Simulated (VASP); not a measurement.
# YbAl2H (Cmcm) in VASP: single point with PBE+U

Aim: the single point of YbAl2H with PBE+U.

Program: VASP 6.6.1. These are calculated values, not measurements. Logs are shortened: lines on timing, memory, paths and dates and some standing lists are left out, and cuts for length are marked.

**1. The cell of the first run**

The structure is orthorhombic, space group Cmcm (No. 63). Conventional cell: a = 3.991 Å, b = 9.770 Å, c = 6.742 Å, α = 90.00°, β = 90.00°, γ = 90.00°. Yb (site symmetry m2m) has 5 H at 2.72 to 3.68 Å and 10 Al at 2.98 to 3.19 Å and 2 Yb at 3.60 Å within 3.7 Å. Within 3.2 Å of H (site symmetry m2m) lie 6 Al at 2.44 to 2.47 Å and 3 Yb at 2.72 to 2.94 Å. Within 3.2 Å of Al (site symmetry m) lie 3 H at 2.44 to 2.47 Å and 4 Al at 2.64 to 3.04 Å and 5 Yb at 2.98 to 3.19 Å.

**2. Single point, PBE+U, collinear spin, zero start**

File INCAR:

```
PREC     = Accurate       # precision mode
ENCUT    = 600            # plane-wave cutoff, eV
EDIFF    = 1E-6           # SCF threshold, eV
ISMEAR   = -1             # smearing method
SIGMA    = 0.1            # smearing width, eV
LREAL    = False          # projectors in reciprocal space
LASPH    = True           # aspherical terms in the spheres
NELM     = 200            # most SCF steps
ALGO     = Normal         # electronic algorithm
ISIF     = 2              # what is computed and relaxed
LWAVE    = False          # write WAVECAR
LCHARG   = False          # write CHGCAR
ISPIN    = 2              # spin polarisation
MAGMOM   = 0 0 0 0 0 0 0 0 # initial moments
LORBIT   = 11             # projections on sites
LMAXMIX  = 6              # l up to which the mixer works
LDAU     = True           # DFT+U
LDAUTYPE = 2            
LDAUL    = 3 -1 -1        # shell
LDAUU    = 6.48 0 0       # U, eV
LDAUJ    = 0 0 0        
LDAUPRINT= 1            
GGA      = PE             # functional
NBANDS   = 45             # bands
ISYM     = 0            
GGA_COMPAT= False
```

File KPOINTS:

```
Automatic mesh
0
Gamma
  5 5 3
```

File POSCAR:

```
YbAl2H
1.0
    3.9914904800      0.0000000000      0.0000000000
    1.9957452400     -4.8848879100      0.0000000000
    0.0000000000      0.0000000000     -6.7417284800
Yb H Al
2 2 4
Direct
    0.4359000000      0.1282000000      0.7500000000
    0.5641000000      0.8718000000      0.2500000000
    0.7144000000      0.5712000000      0.7500000000
    0.2856000000      0.4288000000      0.2500000000
    0.1510000000      0.6980000000      0.9460000000
    0.8490000000      0.3020000000      0.4460000000
    0.8490000000      0.3020000000      0.0540000000
    0.1510000000      0.6980000000      0.5540000000
```

Potentials or basis: VASP PAW PBE potentials, release 64 (Yb, H, Al).

Command:

```sh
> cat potpaw_PBE.64/Yb/POTCAR potpaw_PBE.64/H/POTCAR potpaw_PBE.64/Al/POTCAR > POTCAR
> mpirun -np 1 vasp_std > vasp.out
```

OUTCAR:

```text
PREC = Accurate
   ENCUT = 600
   EDIFF = 1E-6
   ISMEAR = -1
   LREAL = False
   LASPH = True
   NELM = 200
   ISIF = 2
   ISPIN = 2
   LORBIT = 11
   GGA = PE
   ISYM = 0

 ion  position               nearest neighbor table
   1  0.436  0.128  0.750-   6 2.98   7 2.98   6 2.98   7 2.98   5 3.08   8 3.08   5 3.19   8 3.19
                             5 3.19   8 3.19   2 3.60   2 3.60
   2  0.564  0.872  0.250-   5 2.98   8 2.98   5 2.98   8 2.98   6 3.08   7 3.08   7 3.19   6 3.19
                             6 3.19   7 3.19   1 3.60   1 3.60
   3  0.714  0.571  0.750-
   4  0.286  0.429  0.250-
   5  0.151  0.698  0.946-   8 2.64   7 2.87   7 2.87   2 2.98   2 2.98   7 3.04   1 3.08   1 3.19
                             1 3.19
   6  0.849  0.302  0.446-   7 2.64   8 2.87   8 2.87   1 2.98   1 2.98   8 3.04   2 3.08   2 3.19
                             2 3.19
   7  0.849  0.302  0.054-   6 2.64   5 2.87   5 2.87   1 2.98   1 2.98   5 3.04   2 3.08   2 3.19
                             2 3.19
   8  0.151  0.698  0.554-   5 2.64   6 2.87   6 2.87   2 2.98   2 2.98   6 3.04   1 3.08   1 3.19
                             1 3.19

IMPORTANT INFORMATION: All symmetrisations will be switched off!
NOSYMM: (Re-)initialisation of all symmetry stuff for point group C_1.

----------------------------------------------------------------------------------------

                                     Primitive cell

  volume of cell :     131.4501

  direct lattice vectors                    reciprocal lattice vectors
     3.991490480  0.000000000  0.000000000     0.250532979  0.102356494  0.000000000
     1.995745240 -4.884887910  0.000000000     0.000000000 -0.204712988  0.000000000
     0.000000000  0.000000000 -6.741728480     0.000000000  0.000000000 -0.148329913

  length of vectors
     3.991490480  5.276848392  6.741728480     0.270635595  0.204712988  0.148329913

  position of ions in fractional coordinates (direct lattice)
     0.435900000  0.128200000  0.750000000
     0.564100000  0.871800000  0.250000000
     0.714400000  0.571200000  0.750000000
     0.285600000  0.428800000  0.250000000
     0.151000000  0.698000000  0.946000000
     0.849000000  0.302000000  0.446000000
     0.849000000  0.302000000  0.054000000
     0.151000000  0.698000000  0.554000000

  ion indices of the primitive-cell ions
   primitive index   ion index
                 1           1
                 2           2
                 3           3
                 4           4
                 5           5
                 6           6
                 7           7
                 8           8

----------------------------------------------------------------------------------------

 KPOINTS: Automatic mesh
[... 164 lines left out ...]
 -0.0000  0.0000 -0.0000 -0.0000  0.0021  0.0000  0.9850

spin component  2

  0.9838  0.0000 -0.0007 -0.0000  0.0000 -0.0000 -0.0000
  0.0000  0.9811  0.0000  0.0000 -0.0000 -0.0000 -0.0000
 -0.0007  0.0000  0.9863 -0.0000  0.0000 -0.0000 -0.0000
 -0.0000  0.0000 -0.0000  0.9850 -0.0000 -0.0018 -0.0000
  0.0000 -0.0000  0.0000 -0.0000  0.9813 -0.0000  0.0021
 -0.0000 -0.0000 -0.0000 -0.0018 -0.0000  0.9837  0.0000
 -0.0000 -0.0000 -0.0000 -0.0000  0.0021  0.0000  0.9850

 occupancies and eigenvectors

  o =  0.9803  v =  0.0000  0.0000  0.0000  0.0000  0.0000  0.0000  0.0000  0.0008 -0.0035  0.0007 -0.0000 -0.9123 -0.0004  0.4096      0.0000  0.0000  0.0000  0.0000  0.0000  0.0000  0.0000  0.0000  0.0000  0.0000  0.0000  0.0000  0.0000  0.0000
  o =  0.9804  v = -0.0008  0.0060 -0.0002  0.0017 -0.9111  0.0014  0.4122  0.0000  0.0000  0.0000  0.0000  0.0000  0.0000  0.0000      0.0000  0.0000  0.0000  0.0000  0.0000  0.0000  0.0000  0.0000  0.0000  0.0000  0.0000  0.0000  0.0000  0.0000
  o =  0.9811  v =  0.0000  0.0000  0.0000  0.0000  0.0000  0.0000  0.0000  0.0019 -1.0000  0.0006  0.0006  0.0029 -0.0006 -0.0022      0.0000  0.0000  0.0000  0.0000  0.0000  0.0000  0.0000  0.0000  0.0000  0.0000  0.0000  0.0000  0.0000  0.0000
  o =  0.9811  v =  0.0007  1.0000  0.0011  0.0002  0.0051 -0.0006 -0.0033  0.0000  0.0000  0.0000  0.0000  0.0000  0.0000  0.0000      0.0000  0.0000  0.0000  0.0000  0.0000  0.0000  0.0000  0.0000  0.0000  0.0000  0.0000  0.0000  0.0000  0.0000
  o =  0.9824  v =  0.0000  0.0000  0.0000  0.0000  0.0000  0.0000  0.0000 -0.0069  0.0001 -0.0038 -0.5696  0.0004 -0.8219  0.0001      0.0000  0.0000  0.0000  0.0000  0.0000  0.0000  0.0000  0.0000  0.0000  0.0000  0.0000  0.0000  0.0000  0.0000
  o =  0.9824  v =  0.0042 -0.0004  0.0019 -0.5718 -0.0016 -0.8203  0.0018  0.0000  0.0000  0.0000  0.0000  0.0000  0.0000  0.0000      0.0000  0.0000  0.0000  0.0000  0.0000  0.0000  0.0000  0.0000  0.0000  0.0000  0.0000  0.0000  0.0000  0.0000
  o =  0.9837  v =  0.0000  0.0000  0.0000  0.0000  0.0000  0.0000  0.0000  0.9666  0.0020  0.2560 -0.0037  0.0011 -0.0067  0.0001      0.0000  0.0000  0.0000  0.0000  0.0000  0.0000  0.0000  0.0000  0.0000  0.0000  0.0000  0.0000  0.0000  0.0000
  o =  0.9837  v =  0.9672 -0.0009  0.2540  0.0019 -0.0003  0.0042  0.0015  0.0000  0.0000  0.0000  0.0000  0.0000  0.0000  0.0000      0.0000  0.0000  0.0000  0.0000  0.0000  0.0000  0.0000  0.0000  0.0000  0.0000  0.0000  0.0000  0.0000  0.0000
  o =  0.9859  v =  0.0000  0.0000  0.0000  0.0000  0.0000  0.0000  0.0000 -0.0000 -0.0008 -0.0020  0.0088  0.4095 -0.0058  0.9122      0.0000  0.0000  0.0000  0.0000  0.0000  0.0000  0.0000  0.0000  0.0000  0.0000  0.0000  0.0000  0.0000  0.0000
  o =  0.9859  v =  0.0021 -0.0008 -0.0031  0.0009 -0.4122 -0.0018 -0.9111  0.0000  0.0000  0.0000  0.0000  0.0000  0.0000  0.0000      0.0000  0.0000  0.0000  0.0000  0.0000  0.0000  0.0000  0.0000  0.0000  0.0000  0.0000  0.0000  0.0000  0.0000
  o =  0.9862  v =  0.0000  0.0000  0.0000  0.0000  0.0000  0.0000  0.0000  0.0051 -0.0008 -0.0163 -0.8217  0.0041  0.5695  0.0097      0.0000  0.0000  0.0000  0.0000  0.0000  0.0000  0.0000  0.0000  0.0000  0.0000  0.0000  0.0000  0.0000  0.0000
  o =  0.9863  v = -0.0001  0.0005 -0.0029 -0.8204 -0.0013  0.5718 -0.0014  0.0000  0.0000  0.0000  0.0000  0.0000  0.0000  0.0000      0.0000  0.0000  0.0000  0.0000  0.0000  0.0000  0.0000  0.0000  0.0000  0.0000  0.0000  0.0000  0.0000  0.0000
  o =  0.9864  v =  0.0000  0.0000  0.0000  0.0000  0.0000  0.0000  0.0000 -0.2560  0.0001  0.9665 -0.0151  0.0013  0.0082  0.0017      0.0000  0.0000  0.0000  0.0000  0.0000  0.0000  0.0000  0.0000  0.0000  0.0000  0.0000  0.0000  0.0000  0.0000
  o =  0.9865  v =  0.2540  0.0009 -0.9672  0.0018  0.0015 -0.0022  0.0032  0.0000  0.0000  0.0000  0.0000  0.0000  0.0000  0.0000      0.0000  0.0000  0.0000  0.0000  0.0000  0.0000  0.0000  0.0000  0.0000  0.0000  0.0000  0.0000  0.0000  0.0000

 number of electron      61.9999997 magnetization       0.0001015

 Free energy of the ion-electron system (eV)
  ---------------------------------------------------
  ext. energy  EPLUGINS =         0.00000000
  ---------------------------------------------------
  free energy    TOTEN  =       -25.20278134 eV

  energy without entropy =      -25.06245456  energy(sigma->0) =      -25.13261795

 E-fermi :   4.8862     XC(G=0): -10.2881

 val. band max:        4.7900548050   @ k =   0.0000   0.2000   0.3333
 cond. band min:       4.8967782400   @ k =   0.0000   0.2000   0.3333
 fundamental gap:      0.1067234350
 Fermi energy:         4.8861838918

 spin component 1

 k-point     1 :       0.0000    0.0000    0.0000
  band No.  band energies     occupation
      1     -45.3402      1.00000
      2     -45.2822      1.00000
      3     -18.0706      1.00000
      4     -17.9448      1.00000
      5     -17.8955      1.00000
      6     -17.8721      1.00000
[... 2201 lines left out ...]
     42       9.7748      0.00000
     43      10.5283      0.00000

 [... further k-points ...]

 [bands above 43 left out]

------------------------ aborting loop because EDIFF is reached ----------------------------------------

  FORCE on cell =-STRESS in cart. coord.  units (eV):
  Direction    XX          YY          ZZ          XY          YZ          ZX
  --------------------------------------------------------------------------------------
  -------------------------------------------------------------------------------------
  Total        6.3568503      0.5011989     12.7119384     -0.0000796     -0.0001279      0.0002961
  in kB       77.4803563      6.1088537    154.9392335     -0.0009697     -0.0015589      0.0036095
  external PRESSURE =      79.5094812 kB  Pullay stress =       0.0000000 kB

 VOLUME and BASIS-vectors are now :
 -----------------------------------------------------------------------------
  energy-cutoff  :      600.00
  volume of cell :      131.45
      direct lattice vectors                 reciprocal lattice vectors
     3.991490480  0.000000000  0.000000000     0.250532979  0.102356494  0.000000000
     1.995745240 -4.884887910  0.000000000     0.000000000 -0.204712988  0.000000000
     0.000000000  0.000000000 -6.741728480     0.000000000  0.000000000 -0.148329913

 POSITION                                       TOTAL-FORCE (eV/Angst)
 -----------------------------------------------------------------------------------
      1.99575     -0.62624     -5.05630        -0.000403      0.815217     -0.000008
      3.99149     -4.25865     -1.68543         0.000308     -0.815994     -0.000024
      3.99149     -2.79025     -5.05630         0.000023      0.243996      0.000005
      1.99575     -2.09464     -1.68543         0.000018     -0.240915      0.000003
      1.99575     -3.40965     -6.37768         0.000029      0.335675      0.057675
      3.99149     -1.47524     -3.00681         0.000008     -0.336818      0.066899
      3.99149     -1.47524     -0.36405         0.000004     -0.336822     -0.066900
      1.99575     -3.40965     -3.73492         0.000012      0.335662     -0.057649
 -----------------------------------------------------------------------------------
    total drift:                               -0.000126     -0.003546     -0.000040

  FREE ENERGIE OF THE ION-ELECTRON SYSTEM (eV)
  ---------------------------------------------------
  free  energy   TOTEN  =       -25.2027813355 eV

  energy  without entropy=      -25.0624545557  energy(sigma->0) =      -25.13261795

 total charge

# of ion       s       p       d       f       tot
--------------------------------------------------
    1        2.175   6.079   0.388  13.757  22.399
    2        2.176   6.079   0.391  13.765  22.411
    3        0.412   0.012   0.000   0.000   0.424
    4        0.412   0.012   0.000   0.000   0.424
    5        0.466   0.335   0.000   0.000   0.801
    6        0.466   0.335   0.000   0.000   0.801
    7        0.466   0.335   0.000   0.000   0.801
    8        0.466   0.335   0.000   0.000   0.801
--------------------------------------------------
tot          7.041  13.522   0.779  27.522  48.864

 magnetization (x)

# of ion       s       p       d       f       tot
--------------------------------------------------
    1        0.000  -0.000  -0.000  -0.000  -0.000
    2        0.000  -0.000   0.000   0.000   0.000
    3        0.000  -0.000   0.000   0.000   0.000
    4       -0.000   0.000   0.000   0.000  -0.000
    5        0.000  -0.000   0.000   0.000  -0.000
    6        0.000   0.000   0.000   0.000   0.000
    7       -0.000   0.000   0.000   0.000   0.000
    8        0.000   0.000   0.000   0.000   0.000
--------------------------------------------------
tot          0.000  -0.000   0.000   0.000   0.000
```

Wall time 21 min (1 thread of Intel Xeon 6975P-C (Granite Rapids), shared host); peak memory 0.58 GiB.

Results:

| Property | Result |
| --- | --- |
| Free energy | -25.2028 eV |
| Pressure | 8.0 GPa |
| Largest force | 0.816 eV/Å |
| Band gap on the k mesh | zero (filled and empty bands overlap) |
| Net moment | 0.00 μB per cell |
| Valence electrons inside the program's atomic spheres | Yb 22.40, 22.41; H 0.42; Al 0.80 |

Forces on the atoms (eV/Å):
```
Yb   0.000  0.815  0.000
Yb   0.000 -0.816  0.000
H    0.000  0.244  0.000
H    0.000 -0.241  0.000
Al   0.000  0.336  0.058
Al   0.000 -0.337  0.067
Al   0.000 -0.337 -0.067
Al   0.000  0.336 -0.058
```

Levels at points of the mesh, in eV from the Fermi level:
Spin up:
| k point | band 28 | band 29 | band 30 | band 31 | band 32 | band 33 | band 34 | band 35 |
| --- | --- | --- | --- | --- | --- | --- | --- | --- |
| (0.00, 0.00, 0.00) | -0.83 | -0.46 | -0.37 | -0.32 | -0.12 | 0.74 | 1.15 | 1.22 |
Spin down:
```tsv
k point	band 28	band 29	band 30	band 31	band 32	band 33	band 34	band 35
(0.00, 0.00, 0.00)	-0.83	-0.46	-0.37	-0.32	-0.12	0.74	1.15	1.22
```

Eigenvalues of the final occupation matrices:
```csv
site,spin,trace,eigenvalues
site 1 f,1,6.89,0.98 0.98 0.98 0.98 0.99 0.99 0.99
site 1 f,2,6.89,0.98 0.98 0.98 0.98 0.99 0.99 0.99
site 2 f,1,6.89,0.98 0.98 0.98 0.98 0.99 0.99 0.99
site 2 f,2,6.89,0.98 0.98 0.98 0.98 0.99 0.99 0.99
```

Caveat: the stress differs along the axes, from 1 to 15 GPa; spin-orbit coupling is left out, which moves the levels of the heavy elements.

The gap in the log of VASP goes by the Fermi energy; the results here count the filled bands.